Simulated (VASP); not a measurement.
# WS2 in VASP: further runs, part 2 of 2

VASP 6.6.1.

## 5. Single point, PBE+D3(BJ)

INCAR reads:

```
SYSTEM = WS2
ALGO = Normal
DIPOL = 0.5 0.5 0.389
EDIFF = 1E-6
ENCUT = 400
GGA = PE
GGA_COMPAT = .FALSE.
IDIPOL = 3
ISIF = 2
ISMEAR = 0
IVDW = 12
LASPH = .TRUE.
LCHARG = .FALSE.
LDIPOL = .TRUE.
LREAL = .FALSE.
LWAVE = .FALSE.
NBANDS = 35
NELM = 120
NELMDL = -8
PREC = Accurate
SIGMA = 0.05
```

KPOINTS reads:

```
k-points
0
G
  9 9 1
  0 0 0
```

POSCAR reads:

```
WS2
1.0
    3.1595945778      0.0000000000      0.0000000000
   -1.5797972889      2.7362891701      0.0000000000
    0.0000000000      0.0000000000     23.8037625957
W S
2 4
Direct
    0.0000000000      0.0000000000      0.2552512707
    0.6666666667     -0.6666666667      0.5225149552
    0.3333333333      0.6666666667      0.3214567977
    0.3333333333      0.6666666667      0.1890457436
    1.0000000000      0.0000000000      0.5887204823
    1.0000000000      0.0000000000      0.4563094281
```

Potentials or basis: VASP PAW PBE potentials, release 64 (W_sv, S).

Started as:

```
cat potpaw_PBE.64/W_sv/POTCAR potpaw_PBE.64/S/POTCAR > POTCAR
mpirun -np 1 vasp_std > vasp.out
```

OUTCAR:

```text
SYSTEM = WS2
   EDIFF = 1E-6
   ENCUT = 400
   GGA = PE
   ISIF = 2
   ISMEAR = 0
   IVDW = 12
   LASPH = .TRUE.
   LREAL = .FALSE.
   NELM = 120
   NELMDL = -8
   PREC = Accurate
 IVDW          = 12

 ion  position               nearest neighbor table
   1  0.000  0.000  0.255-   3 2.41   3 2.41   3 2.41   4 2.41   4 2.41   4 2.41
   2  0.667  0.333  0.523-   5 2.41   6 2.41   5 2.41   6 2.41   5 2.41   6 2.41
   3  0.333  0.667  0.321-   1 2.41   1 2.41   1 2.41
   4  0.333  0.667  0.189-   1 2.41   1 2.41   1 2.41
   5  0.000  0.000  0.589-   2 2.41   2 2.41   2 2.41
   6  0.000  0.000  0.456-   2 2.41   2 2.41   2 2.41
[... 660 lines left out ...]
  Total      -0.21337    -0.21337    -0.57966     0.00000     0.00000     0.00000
  in kB      -1.66112    -1.66112    -4.51275     0.00000     0.00000     0.00000
  external pressure =       -2.61 kB  Pullay stress =        0.00 kB

 VOLUME and BASIS-vectors are now :
 -----------------------------------------------------------------------------
  energy-cutoff  :      400.00
  volume of cell :      205.80
      direct lattice vectors                 reciprocal lattice vectors
     3.159594578  0.000000000  0.000000000     0.316496302  0.182729225  0.000000000
    -1.579797289  2.736289170  0.000000000     0.000000000  0.365458450  0.000000000
     0.000000000  0.000000000 23.803762596     0.000000000  0.000000000  0.042010165

 POSITION                                       TOTAL-FORCE (eV/Angst)
 -----------------------------------------------------------------------------------
      0.00000      0.00000      6.07594         0.000000      0.000000      0.048496
      1.57980      0.91210     12.43782        -0.000000     -0.000000     -0.058238
     -0.00000      1.82419      7.65188        -0.000000      0.000000      0.042634
     -0.00000      1.82419      4.50000         0.000000      0.000000      0.005486
      0.00000      0.00000     14.01376         0.000000      0.000000     -0.002214
      0.00000      0.00000     10.86188         0.000000      0.000000     -0.036165
 -----------------------------------------------------------------------------------
    total drift:                               -0.000000      0.000000      0.000011

  FREE ENERGIE OF THE ION-ELECTRON SYSTEM (eV)
  ---------------------------------------------------
  free  energy   TOTEN  =       -49.4630388915 eV

  energy  without entropy=      -49.4630388915  energy(sigma->0) =      -49.46303889

 vacuum level on the upper side and lower side of the slab         6.368         6.325
```

stdout:

```text
POSCAR found type information on POSCAR W S
 POSCAR found :  2 types and       6 ions
 scaLAPACK will be used
 LDA part: xc-table for (Slater+PW92), standard interpolation
 POSCAR, INCAR and KPOINTS ok, starting setup
 FFT: planning ... GRIDC
 FFT: planning ... GRID_SOFT
 FFT: planning ... GRID
 WAVECAR not read
 entering main loop
```

Run time: 54 s. Hardware: 1 thread of Intel Xeon Platinum 8559C (Emerald Rapids), shared host; peak memory 0.31 GiB.

What came out:

```yaml
Free_energy: -49.4630 eV
Largest_force: 0.058 eV/Å
Band_gap_on_the_k_mesh: 1.64 eV, indirect (least direct gap 1.88 eV)
Dispersion_energy_per_atom: -0.360 eV
```

Forces on the atoms (eV/Å):
```
W    0.000  0.000  0.048
W    0.000  0.000 -0.058
S    0.000  0.000  0.043
S    0.000  0.000  0.005
S    0.000  0.000 -0.002
S    0.000  0.000 -0.036
```

Levels at points of the mesh, in eV from the valence-band top:
```tsv
k point	band 23	band 24	band 25	band 26	band 27	band 28	band 29	band 30
(0.00, 0.00, 0.00)	-1.81	-1.81	-0.58	0.00	2.64	2.64	2.69	2.69
```

Caveat: spin-orbit coupling is left out, which moves the levels of the heavy elements.

## 6. Single point, PBE+D3(BJ)

INCAR reads:

```
SYSTEM = WS2
PREC = Accurate ; ENCUT = 400
EDIFF = 1E-6 ; ISMEAR = 0
SIGMA = 0.05 ; LREAL = .FALSE.
LASPH = .TRUE. ; NELM = 120
ALGO = Normal ; ISIF = 2
LWAVE = .FALSE. ; LCHARG = .FALSE.
LDIPOL = .TRUE. ; IDIPOL = 3
DIPOL = 0.5 0.5 0.400 ; GGA = PE
IVDW = 12 ; NBANDS = 35
GGA_COMPAT = .FALSE. ; NELMDL = -8
```

KPOINTS reads:

```
regular mesh
0
G
  9 9 1
  0 0 0
```

POSCAR reads:

```
WS2
1.0
    3.1595945778      0.0000000000      0.0000000000
   -1.5797972889      2.7362891701      0.0000000000
    0.0000000000      0.0000000000     23.8037625957
W S
2 4
Direct
    0.0000000000      0.0000000000      0.2552512707
    0.6666666667     -0.6666666667      0.5447803428
    0.3333333333      0.6666666667      0.3214567977
    0.3333333333      0.6666666667      0.1890457436
    1.0000000000      0.0000000000      0.6109858699
    1.0000000000      0.0000000000      0.4785748157
```

Potentials or basis: VASP PAW PBE potentials, release 64 (W_sv, S).

Started as:

```
cat potpaw_PBE.64/W_sv/POTCAR potpaw_PBE.64/S/POTCAR > POTCAR
mpirun -np 1 vasp_std > vasp.out
```

It took 54 s on 1 thread of Intel Xeon Platinum 8559C (Emerald Rapids), shared host; peak memory 0.3 GiB.

It converged, with:

| Item | Value |
| --- | --- |
| Free energy | -49.3997 eV |
| Largest force | 0.080 eV/Å |
| Band gap on the k mesh | 1.84 eV, indirect (least direct gap 1.91 eV) |
| Dispersion energy per atom | -0.345 eV |

Forces in eV/Å, atoms in the order of the input:
```
W    0.000  0.000  0.042
W    0.000  0.000 -0.044
S    0.000  0.000  0.080
S    0.000  0.000  0.002
S    0.000  0.000 -0.001
S    0.000  0.000 -0.079
```

Levels at points of the mesh, in eV from the valence-band top:
| k point | band 23 | band 24 | band 25 | band 26 | band 27 | band 28 | band 29 | band 30 |
| --- | --- | --- | --- | --- | --- | --- | --- | --- |
| (0.00, 0.00, 0.00) | -1.64 | -1.64 | -0.36 | 0.00 | 2.85 | 2.85 | 2.86 | 2.86 |

Caveat: spin-orbit coupling is left out, which moves the levels of the heavy elements.

## 7. Single point, PBE+D3(BJ)

INCAR reads:

```
SYSTEM = WS2
ALGO = Normal
DIPOL = 0.5 0.5 0.421
EDIFF = 1E-6
ENCUT = 400
GGA = PE
GGA_COMPAT = .FALSE.
IDIPOL = 3
ISIF = 2
ISMEAR = 0
IVDW = 12
LASPH = .TRUE.
LCHARG = .FALSE.
LDIPOL = .TRUE.
LREAL = .FALSE.
LWAVE = .FALSE.
NBANDS = 35
NELM = 120
NELMDL = -8
PREC = Accurate
SIGMA = 0.05
```

KPOINTS reads:

```
k-points
0
G
  9 9 1
  0 0 0
```

POSCAR reads:

```
WS2
1.0
    3.1595945778      0.0000000000      0.0000000000
   -1.5797972889      2.7362891701      0.0000000000
    0.0000000000      0.0000000000     23.8037625957
W S
2 4
Direct
    0.0000000000      0.0000000000      0.2552512707
    0.6666666667     -0.6666666667      0.5867905080
    0.3333333333      0.6666666667      0.3214567977
    0.3333333333      0.6666666667      0.1890457436
    1.0000000000      0.0000000000      0.6529960351
    1.0000000000      0.0000000000      0.5205849810
```

Potentials or basis: VASP PAW PBE potentials, release 64 (W_sv, S).

Started as:

```
cat potpaw_PBE.64/W_sv/POTCAR potpaw_PBE.64/S/POTCAR > POTCAR
mpirun -np 1 vasp_std > vasp.out
```

OUTCAR:

```text
SYSTEM = WS2
   EDIFF = 1E-6
   ENCUT = 400
   GGA = PE
   ISIF = 2
   ISMEAR = 0
   IVDW = 12
   LASPH = .TRUE.
   LREAL = .FALSE.
   NELM = 120
   NELMDL = -8
   PREC = Accurate
 IVDW          = 12

 ion  position               nearest neighbor table
   1  0.000  0.000  0.255-   3 2.41   3 2.41   3 2.41   4 2.41   4 2.41   4 2.41
   2  0.667  0.333  0.587-   6 2.41   6 2.41   6 2.41   5 2.41   5 2.41   5 2.41
   3  0.333  0.667  0.321-   1 2.41   1 2.41   1 2.41
   4  0.333  0.667  0.189-   1 2.41   1 2.41   1 2.41
   5  0.000  0.000  0.653-   2 2.41   2 2.41   2 2.41
   6  0.000  0.000  0.521-   2 2.41   2 2.41   2 2.41

  LATTYP: Found a hexagonal cell.
 ALAT       =     3.1595945778
 C/A-ratio  =     7.5338028375

  Lattice vectors:

 A1 = (   3.1595945778,   0.0000000000,   0.0000000000)
 A2 = (  -1.5797972889,   2.7362891701,   0.0000000000)
 A3 = (   0.0000000000,   0.0000000000,  23.8037625957)

Analysis of symmetry for initial positions (statically):
=====================================================================
 Subroutine PRICEL returns:
 Original cell was already a primitive cell.

 Routine SETGRP: Setting up the symmetry group for a
 hexagonal supercell.

 Subroutine GETGRP returns: Found  6 space group operations
 (whereof  6 operations were pure point group operations)
 out of a pool of 24 trial point group operations.

The static configuration has the point symmetry C_3v.

Analysis of symmetry for dynamics (positions and initial velocities):
=====================================================================
 Subroutine PRICEL returns:
 Original cell was already a primitive cell.

 Routine SETGRP: Setting up the symmetry group for a
 hexagonal supercell.

 Subroutine GETGRP returns: Found  6 space group operations
 (whereof  6 operations were pure point group operations)
 out of a pool of 24 trial point group operations.

The dynamic configuration has the point symmetry C_3v.

 Subroutine INISYM returns: Found  6 space group operations
 (whereof  6 operations are pure point group operations),
[... 120 lines left out ...]
   LEPSILON=     F    determine dielectric tensor
   LRPA    =     F    only Hartree local field effects (RPA)
 non-spin polarized calculation
 Gauss-broadening in eV      SIGMA  =   0.05
  energy-cutoff  :      400.00
  volume of cell :      205.80
 maximum number of plane-waves:      3765
 NGX is ok and might be reduce to    24
   NGX = 11   NGY = 11   NGZ = 77

 dipolmoment           0.000000      0.000000     -0.000022 electrons x Angstroem

 number of electron      51.9999994 magnetization

 dipolmoment           0.000000      0.000000      0.000034 electrons x Angstroem

 Free energy of the ion-electron system (eV)
  ---------------------------------------------------
  ext. energy  EPLUGINS =         0.00000000
  ---------------------------------------------------
  free energy    TOTEN  =       -47.33660425 eV

  energy without entropy =      -47.33660425  energy(sigma->0) =      -47.33660425

 E-fermi :   1.1416     XC(G=0):  -6.3007

 val. band max:        0.8128699506   @ k =   0.3333   0.3333   0.0000
 cond. band min:       2.7347698721   @ k =   0.3333   0.3333   0.0000
 fundamental gap:      1.9218999216
 Fermi energy:         1.1416369875

 k-point     1 :       0.0000    0.0000    0.0000
  band No.  band energies     occupation
      1     -73.1958      2.00000
      2     -73.1953      2.00000
      3     -37.4464      2.00000
      4     -37.4459      2.00000
      5     -37.2724      2.00000
      6     -37.2724      2.00000
[... 445 lines left out ...]
     34       6.4618      0.00000
     35       7.4150      0.00000

------------------------ aborting loop because EDIFF is reached ----------------------------------------

 vacuum level on the upper side and lower side of the slab       (xc-potential included)        -0.192        -0.191

 Edisp (eV)   -1.96539

 E8    (eV) :    -0.8605

  FORCE on cell =-STRESS in cart. coord.  units (eV):
  Direction    XX          YY          ZZ          XY          YZ          ZX
  --------------------------------------------------------------------------------------
  -------------------------------------------------------------------------------------
  Total      -0.12973    -0.12973    -0.46952     0.00000     0.00000    -0.00000
  in kB      -1.00995    -1.00995    -3.65531     0.00000     0.00000    -0.00000
  external pressure =       -1.89 kB  Pullay stress =        0.00 kB

 VOLUME and BASIS-vectors are now :
 -----------------------------------------------------------------------------
  energy-cutoff  :      400.00
  volume of cell :      205.80
      direct lattice vectors                 reciprocal lattice vectors
     3.159594578  0.000000000  0.000000000     0.316496302  0.182729225  0.000000000
    -1.579797289  2.736289170  0.000000000     0.000000000  0.365458450  0.000000000
     0.000000000  0.000000000 23.803762596     0.000000000  0.000000000  0.042010165

 POSITION                                       TOTAL-FORCE (eV/Angst)
 -----------------------------------------------------------------------------------
      0.00000      0.00000      6.07594         0.000000     -0.000000      0.022171
      1.57980      0.91210     13.96782        -0.000000     -0.000000     -0.022334
     -0.00000      1.82419      7.65188         0.000000      0.000000      0.049214
     -0.00000      1.82419      4.50000         0.000000     -0.000000     -0.002284
      0.00000      0.00000     15.54376         0.000000      0.000000      0.002417
      0.00000      0.00000     12.39188        -0.000000     -0.000000     -0.049184
 -----------------------------------------------------------------------------------
    total drift:                               -0.000000      0.000000     -0.000508

  FREE ENERGIE OF THE ION-ELECTRON SYSTEM (eV)
  ---------------------------------------------------
  free  energy   TOTEN  =       -49.3019943951 eV

  energy  without entropy=      -49.3019943951  energy(sigma->0) =      -49.30199440

 vacuum level on the upper side and lower side of the slab         6.358         6.367
```

stdout:

```text
POSCAR found type information on POSCAR W S
 POSCAR found :  2 types and       6 ions
 scaLAPACK will be used
 LDA part: xc-table for (Slater+PW92), standard interpolation
 POSCAR, INCAR and KPOINTS ok, starting setup
 FFT: planning ... GRIDC
 FFT: planning ... GRID_SOFT
 FFT: planning ... GRID
 WAVECAR not read
 entering main loop
```

Wall time 55 s (1 thread of Intel Xeon Platinum 8559C (Emerald Rapids), shared host); peak memory 0.3 GiB.

What came out:

- Free energy: -49.3020 eV
- Largest force: 0.049 eV/Å
- Band gap on the k mesh: 1.92 eV, direct
- Dispersion energy per atom: -0.328 eV

Forces on the atoms (eV/Å):
```
W    0.000  0.000  0.022
W    0.000  0.000 -0.022
S    0.000  0.000  0.049
S    0.000  0.000 -0.002
S    0.000  0.000  0.002
S    0.000  0.000 -0.049
```

Levels at points of the mesh, in eV from the valence-band top:
```
           k point  band 23  band 24  band 25  band 26  band 27  band 28  band 29  band 30
(0.00, 0.00, 0.00)    -1.57    -1.57    -0.21    -0.07     2.93     2.93     2.94     2.94
```

Caveat: spin-orbit coupling is left out, which moves the levels of the heavy elements.
